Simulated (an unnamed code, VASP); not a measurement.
# One calculation of GaB, two programs

Contents of INCAR:

```
SYSTEM = GaB
  PREC = Accurate
  ENCUT = 500
  EDIFF = 1E-7
  ISMEAR = 0
  SIGMA = 0.1
  LREAL = .False.
  LASPH = .True.
  NELM = 120
  ALGO = Normal
  ISIF = 3
  LWAVE = .False.
  LCHARG = .False.
  GGA = PE
  IBRION = 2
  NSW = 90
  EDIFFG = -0.04
  GGA_COMPAT = .False.
  NELMIN = 4
```

The input KPOINTS:

```
regular mesh
0
Gamma
  6 6 6
  0 0 0
```

File POSCAR:

```
GaB
1.0
    0.0000000000      2.4328858433      2.5965940496
    2.2873674378      0.0000000000      2.5965940496
    2.2873674378      2.4328858433      0.0000000000
Ga B
1 1
Direct
    0.0000000000      0.0000000000      0.0000000000
    0.5000000000      0.5000000000      0.5000000000
```

Input for the unnamed code:

```yaml
crystal:
  lattice:
    - [0.0, 2.4328858433, 2.5965940496]
    - [2.2873674378, 0.0, 2.5965940496]
    - [2.2873674378, 2.4328858433, 0.0]
  atoms:
    - { symbol: Ga, position: [0.0, 0.0, 0.0] }
    - { symbol: B, position: [0.5, 0.5, 0.5] }
basis:
  ecutwfc: 420
kpoints:
  mp_grid: { grid: [6, 6, 6] }
hamiltonian:
  xc: pbe
scf:
  occupations: { method: gaussian, width: 0.1 }
  lower_state_search: "off"
output:
  forces: true
  stress: true
  eigenvalues: true
relax:
  adjacent_minimum: "off"
  f_tol: 0.04
  max_steps: 70
  cell: { stress_tol: 0.4 }
```

Alike in both runs: task relaxation of cell and atoms; functional PBE; k mesh 6 × 6 × 6; occupations gaussian, width 0.1 eV; no spin polarisation.

```csv
,VASP,unnamed code
version,VASP 6.6.1,unnamed code
potentials or method,"VASP PAW PBE potentials, release 64 (Ga_d, B), cutoff 500 eV","scalar-relativistic, plane waves, PAW"
valence electrons in the cell,16,16
```

The unnamed code gave:

| Property | Result |
| --- | --- |
| gap on the k mesh at the Fermi level, each at its own relaxed structure (eV) | none |
| relaxed volume (Å³/atom) | 12.06 |
| relaxed cell length with the largest relative difference (Å) | 3.258 |

Question: Which values does VASP return?

Answer: gap on the k mesh at the Fermi level, each at its own relaxed structure (eV): none; relaxed volume (Å³/atom): 12.07; relaxed cell length with the largest relative difference (Å): 3.264.

A gap of «none» marks a metal or a gap that the smearing closes.

The k mesh is coarse, so the values compare programs but aren't converged. Noted on VASP's run: the volume moved by over 15 %.

Cost of the runs:

|  | unnamed code | VASP |
| --- | --- | --- |
| wall time | 13 s | not given |
| run on | 1 thread | 1 core |
| processor | Intel Xeon Platinum 8259CL (Skylake/Cascade Lake) | AMD EPYC 7R13 (Zen 3) |
| launch command | `dft run input.yaml --threads 1 --pin off --max-ram 2560MiB --backend cpu --events-out ev --progress --plain --runs-dir out` | `mpirun -np 1 vasp_std > vasp.out` |

Each run was timed once on a host shared with other jobs, which can slow it. The unnamed code's time covers its whole relaxation, of 8 steps. The unnamed code was a development build. These times show the scale of the cost.
